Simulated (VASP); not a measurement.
Set up this calculation in VASP 6.6.1, as the native input.

- Task: relaxation of cell and atoms
- Functional: PBE
- Potentials or basis: VASP PAW PBE potentials, release 64 (B_h, O_h)
- Cutoff: 1340 eV
- k mesh: 8 × 8 × 8
- Occupations: gaussian, width 0.1 eV
- Spin: no spin polarisation
- Dipole correction: no
- Further INCAR settings: ALGO = Normal; EDIFF = 1e-07; IBRION = 2; EDIFFG = -0.04; NSW = 90; ISIF = 3

The structure of B3O lies in POSCAR:

```
B3O
1.0
   -1.4472415796      1.4472415796      3.2327993725
    1.4472415796     -1.4472415796      3.2327993725
    1.4472415796      1.4472415796     -3.2327993725
B O
3 1
Direct
    0.5000000000      0.5000000000      0.0000000000
    0.2500000000      0.7500000000      0.5000000000
    0.7500000000      0.2500000000      0.5000000000
    0.0000000000      0.0000000000      0.0000000000
```

One way to write it, as run:

INCAR

```
SYSTEM = B3O
ALGO     = Normal         ! electronic algorithm
EDIFF    = 1E-7           ! SCF threshold, eV
EDIFFG   = -0.04          ! ionic threshold
ENCUT    = 1340           ! plane-wave cutoff, eV
GGA      = PE             ! functional
GGA_COMPAT= .FALSE.      
IBRION   = 2              ! ionic algorithm
ISIF     = 3              ! what is computed and relaxed
ISMEAR   = 0              ! smearing method
LASPH    = .TRUE.         ! aspherical terms in the spheres
LCHARG   = .FALSE.        ! write CHGCAR
LREAL    = .FALSE.        ! projectors in reciprocal space
LWAVE    = .FALSE.        ! write WAVECAR
NELM     = 120            ! most SCF steps
NELMIN   = 4            
NSW      = 90             ! ionic steps
PREC     = Accurate       ! precision mode
SIGMA    = 0.1            ! smearing width, eV
```

KPOINTS

```
k-points
0
G
  8 8 8
  0 0 0
```

Potentials or basis: VASP PAW PBE potentials, release 64 (B_h, O_h).

Run with:

```console
$ cat potpaw_PBE.64/B_h/POTCAR potpaw_PBE.64/O_h/POTCAR > POTCAR
$ mpirun -np 1 vasp_std > vasp.out
```

It gave:

```yaml
Relaxed_volume: 7.54 Å³/atom
Relaxed_cell: a = 5.450 Å, b = 5.450 Å, c = 5.450 Å, α = 154.42°, β = 154.42°, γ = 36.49°
Space_group_after_relaxing_to_0.1_Å: I4/mmm (No. 139)
Pressure_after_relaxing: -0.1 GPa
Band_gap_on_the_k_mesh: zero (an odd number of electrons rules out a gap without spin polarisation)
```

Caveat: a cell axis changed by over 15 % at a fixed basis, so the end point is rough; an odd number of electrons without spin polarisation forces a metal; a magnetic or distorted state may lie lower.

Run time: 13 min on 1 thread of AMD EPYC 9R45 96-Core Processor (Zen 5), on a shared host, peak memory 0.34 GiB.
